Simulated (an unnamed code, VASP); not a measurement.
One calculation of Cs, two programs

```xyz
2
Lattice="5.5157 0.0000 0.0000 -2.7579 4.7767 0.0000 0.0000 0.0000 8.9086" Properties=species:S:1:pos:R:3 pbc="T T T"
Cs    0.0000    3.1845    6.6815
Cs    2.7579    1.5922    2.2272
```

Alike in both runs: task single point; functional PBE; k mesh 10 × 10 × 6; occupations gaussian, width 0.05 eV; no spin polarisation.

|  | VASP | unnamed code |
| --- | --- | --- |
| version | VASP 6.6.1 | unnamed code |
| potentials or method | VASP PAW PBE potentials, release 64 (Cs_sv) | scalar-relativistic, plane waves, PAW |
| plane-wave cutoff (eV) | 520 | 600 |
| valence electrons in the cell | 18 | 18 |

|  | VASP | unnamed code | unnamed code less VASP |
| --- | --- | --- | --- |
| pressure (GPa) | 0.0 | 0.0 | +0.01 |

Spin-orbit coupling is off throughout.
